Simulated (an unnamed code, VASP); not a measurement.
One calculation of Os, two programs

```
Os
1.0
     2.73901    0.00000    0.00000
    -1.36951    2.37205    0.00000
     0.00000    0.00000    4.31624
Os
2
Cartesian
  0.0000 1.5814 1.0791
  1.3695 0.7907 3.2372
```

Alike in both runs: functional r2SCAN; k mesh 14 × 14 × 8; occupations fermi-dirac, width 0.1 eV; no spin polarisation.

The unnamed code relaxed the structure, and its values are those at the end. VASP's run is a single point on that final structure, the one shown.

|  | VASP | unnamed code |
| --- | --- | --- |
| version | VASP 6.6.1 | unnamed code |
| potentials or method | VASP PAW PBE potentials, release 64 (Os_sv_GW) | PAW with the unnamed code's default frozen-core files, scalar-relativistic |
| plane-wave cutoff (eV) | 620 | 500 |
| valence electrons in the cell | 32 | 32 |

The unnamed code gave:

```
pressure (GPa) : 0.0
```

Problem. What did VASP give for the same quantities?

Solution. Pressure (GPa): -0.8.

VASP's potentials were made for PBE, not for r2SCAN.

Spin-orbit coupling is off throughout.

Cost of the runs:

- unnamed code: 15 s of wall time on 1 thread of an Intel Xeon Platinum 8488C (Sapphire Rapids), started by `dft run input.yaml --threads 1 --pin off --max-ram 3072MiB --backend cpu --events-out ev --progress --plain --runs-dir out`.

Each time is that of a single run on a host shared with other jobs, which can slow it. The unnamed code's time covers its whole relaxation, of 4 steps. The unnamed code was a development build.
